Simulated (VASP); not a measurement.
# GaN (Pmm2) in VASP: a series of runs, part 2 of 2

VASP 6.6.1. Earlier steps stand in the parts before.

**5. Single point, PBE**

This run uses another cell than the first one, of 15.64 Å³/atom, 0.890 times its volume.

File INCAR:

```
  PREC = Accurate
  ENCUT = 520
  EDIFF = 1E-7
  ISMEAR = 0
  SIGMA = 0.05
  LREAL = F
  LASPH = T
  NELM = 60
  ALGO = Normal
  ISIF = 2
  LWAVE = F
  LCHARG = F
  GGA = PE
  NBANDS = 46
```

File KPOINTS:

```
regular mesh
0
Gamma
  8 8 3
```

File POSCAR:

```
GaN
1.0
   -2.2742384928     -2.2742384928      0.0000000000
    2.2742384928     -2.2742384928      0.0000000000
    0.0000000000      0.0000000000     12.0969539710
Ga N
4 4
Direct
    0.5000000000      0.5000000000      0.1410006911
    0.0000000000      0.0000000000      0.3290016125
    0.5000000000      0.5000000000      0.5170025339
    0.0000000000      0.0000000000      0.7050034553
    0.5000000000      0.0000000000      0.2350011518
    0.0000000000      0.5000000000      0.4230020732
    0.5000000000      0.0000000000      0.6110029946
    0.0000000000      0.5000000000      0.0470002304
```

Potentials or basis: VASP PAW PBE potentials, release 64 (Ga_d, N).

Command:

```bash
$ cat potpaw_PBE.64/Ga_d/POTCAR potpaw_PBE.64/N/POTCAR > POTCAR
$ mpirun -np 1 vasp_std > vasp.out
```

OUTCAR:

```text
PREC = Accurate
   ENCUT = 520
   EDIFF = 1E-7
   ISMEAR = 0
   LREAL = F
   LASPH = T
   NELM = 60
   ISIF = 2
   GGA = PE

 ion  position               nearest neighbor table
   1  0.500  0.500  0.141-   8 1.97   8 1.97   5 1.97   5 1.97
   2  0.000  0.000  0.329-   5 1.97   6 1.97   6 1.97   5 1.97
   3  0.500  0.500  0.517-   6 1.97   6 1.97   7 1.97   7 1.97
   4  0.000  0.000  0.705-   7 1.97   7 1.97
   5  0.500  0.000  0.235-   1 1.97   2 1.97   1 1.97   2 1.97
   6  0.000  0.500  0.423-   3 1.97   3 1.97   2 1.97   2 1.97
   7  0.500  0.000  0.611-   3 1.97   4 1.97   3 1.97   4 1.97
   8  0.000  0.500  0.047-   1 1.97   1 1.97
[... 1388 lines left out ...]
  Total       -0.5384123     -0.5384123     -0.5405127      0.5698527      0.0000000      0.0000000
  in kB       -6.8936234     -6.8936234     -6.9205160      7.2961733      0.0000000      0.0000000
  external PRESSURE =      -6.9025876 kB  Pullay stress =       0.0000000 kB

 VOLUME and BASIS-vectors are now :
 -----------------------------------------------------------------------------
  energy-cutoff  :      520.00
  volume of cell :      125.13
      direct lattice vectors                 reciprocal lattice vectors
    -2.274238493 -2.274238493  0.000000000    -0.219853811 -0.219853811  0.000000000
     2.274238493 -2.274238493  0.000000000     0.219853811 -0.219853811  0.000000000
     0.000000000  0.000000000 12.096953971     0.000000000  0.000000000  0.082665438

 POSITION                                       TOTAL-FORCE (eV/Angst)
 -----------------------------------------------------------------------------------
      0.00000     -2.27424      1.70568         0.000000     -0.000000     -1.687221
      0.00000      0.00000      3.97992         0.000000     -0.000000     -0.641723
      0.00000     -2.27424      6.25416         0.000000      0.000000     -0.631458
      0.00000      0.00000      8.52839         0.000000     -0.000000      0.721850
     -1.13712     -1.13712      2.84280         0.000000     -0.000000      0.830656
      1.13712     -1.13712      5.11704        -0.000000     -0.000000      0.522206
     -1.13712     -1.13712      7.39128         0.000000     -0.000000     -0.171736
      1.13712     -1.13712      0.56856         0.000000     -0.000000      1.057426
 -----------------------------------------------------------------------------------
    total drift:                               -0.000000      0.000000      0.000169

  FREE ENERGIE OF THE ION-ELECTRON SYSTEM (eV)
  ---------------------------------------------------
  free  energy   TOTEN  =       -43.3193576110 eV

  energy  without entropy=      -43.3131410317  energy(sigma->0) =      -43.31624932
```

OSZICAR:

```text
N       E                     dE             d eps       ncg     rms          rms(c)
DAV:   1     0.797062031092E+03    0.79706E+03   -0.33690E+04  5008   0.264E+03
DAV:   2     0.105113420641E+03   -0.69195E+03   -0.65684E+03  4888   0.687E+02
DAV:   3    -0.385438384476E+02   -0.14366E+03   -0.13902E+03  5312   0.212E+02
[... 11 lines left out ...]
DAV:  15    -0.433193431808E+02   -0.13325E-04   -0.10085E-04  5620   0.885E-02    0.164E-02
DAV:  16    -0.433193548307E+02   -0.11650E-04   -0.28118E-05  5498   0.568E-02    0.108E-02
DAV:  17    -0.433193572246E+02   -0.23939E-05   -0.74780E-06  5332   0.368E-02    0.408E-03
DAV:  18    -0.433193575621E+02   -0.33745E-06   -0.26494E-06  6610   0.145E-02    0.160E-03
DAV:  19    -0.433193576110E+02   -0.48882E-07   -0.37889E-07  4988   0.588E-03
   1 F= -.43319358E+02 E0= -.43316249E+02  d E =-.621658E-02
```

stdout:

```text
POSCAR found type information on POSCAR GaN
 POSCAR found :  2 types and       8 ions
 scaLAPACK will be used
 LDA part: xc-table for (Slater+PW92), standard interpolation
 POSCAR, INCAR and KPOINTS ok, starting setup
 FFT: planning ... GRIDC
 FFT: planning ... GRID_SOFT
 FFT: planning ... GRID
 WAVECAR not read
 entering main loop
```

Run time: 7.2 min. Hardware: 1 thread of Intel Xeon 8259CL, shared host; peak memory 0.36 GiB.

Results:

- Free energy: -43.3194 eV
- Pressure: -0.7 GPa
- Largest force: 1.687 eV/Å
- Band gap on the k mesh: 0.02 eV, indirect (least direct gap 0.07 eV)

Forces in eV/Å, atoms in the order of the input:
```
Ga   0.000  0.000 -1.687
Ga   0.000  0.000 -0.642
Ga   0.000  0.000 -0.631
Ga   0.000  0.000  0.722
N    0.000  0.000  0.831
N    0.000  0.000  0.522
N    0.000  0.000 -0.172
N    0.000  0.000  1.057
```

Stress tensor (GPa, compression positive):
```
-0.69  0.73  0.00
 0.73 -0.69  0.00
 0.00  0.00 -0.69
```

Levels at points of the mesh, in eV from the valence-band top:
| k point | band 33 | band 34 | band 35 | band 36 | band 37 | band 38 | band 39 | band 40 |
| --- | --- | --- | --- | --- | --- | --- | --- | --- |
| (0.00, 0.00, 0.00) | -1.24 | -1.08 | -0.27 | 0.00 | 0.78 | 2.26 | 2.67 | 3.45 |
| (0.50, 0.00, 0.00) | -1.66 | -1.21 | -0.57 | -0.51 | 1.00 | 3.17 | 4.62 | 5.27 |
| (0.00, 0.50, 0.00) | -1.30 | -0.69 | -0.13 | -0.10 | 0.53 | 0.63 | 4.55 | 4.88 |
| (0.50, 0.50, 0.00) | -3.22 | -2.49 | -0.72 | -0.62 | 0.12 | 1.27 | 3.50 | 4.43 |

Caveat: forces of over 1 eV/Å act on the atoms, so gaps and moduli don't describe the material at rest.

**6. Overview**

```tsv
cell	pressure (GPa)	largest force (eV/Å)
a = 3.216, b = 3.216, c = 13.597 Å, 8 atoms	-0.5	1.68
a = 3.216, b = 3.216, c = 9.597 Å, 8 atoms	-5.0	3.56
a = 3.216, b = 3.216, c = 15.097 Å, 8 atoms	-0.5	1.71
a = 3.216, b = 3.216, c = 12.097 Å, 8 atoms	-0.7	1.69
```

Alike in all rows: task single point; level PBE; potentials or basis VASP PAW PBE potentials, release 64 (Ga_d, N); no spin polarisation; k mesh 8 × 8 × 3; cutoff (eV) 520; smearing gaussian 0.05 eV.

Caveats: forces of over 1 eV/Å act on the atoms, so gaps and moduli don't describe the material at rest.

Absolute energies hang on the potentials; compare differences alone.
